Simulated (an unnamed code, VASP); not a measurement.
## Te2Mo: VASP beside the unnamed code

```
Te Mo
1.0
     3.50388    0.00000    0.00000
    -1.75194    3.03445    0.00000
     0.00000    0.00000   24.76772
Te Mo
4 2
Direct
  0.33333 0.66667 0.18169
  0.33333 0.66667 0.32841
  0.50000 0.66667 0.45478
  0.50000 0.66667 0.60150
  0.66667 0.33333 0.25505
  0.16667 0.00000 0.52814
```

Alike in both runs: task single point; functional PBE; dispersion D3(BJ); k mesh 9 × 9 × 1; occupations gaussian, width 0.05 eV; no spin polarisation.

|  | VASP | unnamed code |
| --- | --- | --- |
| version | VASP 6.6.1 | unnamed code |
| potentials or method | VASP PAW PBE potentials, release 64 (Te, Mo_sv) | scalar-relativistic, plane waves, PAW |
| plane-wave cutoff (eV) | 520 | 420 |
| valence electrons in the cell | 52 | 92 |

VASP gave:

```
gap on the k mesh at the Fermi level (eV) : 0.57
least direct gap on the mesh (eV)         : 1.15
rms of the force components (eV/Å)        : 0.325
```

Q: What did the unnamed code give for the same quantities?

A: gap on the k mesh at the Fermi level (eV): 0.57; least direct gap on the mesh (eV): 1.15; rms of the force components (eV/Å): 0.331.

VASP's potentials hold 52 valence electrons a cell and the unnamed code's 92, so a difference there can come from the potentials and not from the codes.

Spin-orbit coupling is off throughout.

Time and hardware:

|  | VASP | unnamed code |
| --- | --- | --- |
| wall time | not given | 66 s |
| run on | 1 core | 2 threads |
| processor | Intel Xeon 6975P-C (Granite Rapids) | Arm Neoverse N1 |
| launch command | `mpirun -np 1 vasp_std > vasp.out` | `dft run input.yaml --threads 2 --pin off --max-ram 6144MiB --backend cpu --events-out ev --progress --plain --runs-dir out` |

Each run was timed once on a shared host, so it is rough. A run may also have computed things that aren't shown. The unnamed code was a development build. These times show the scale of the cost.
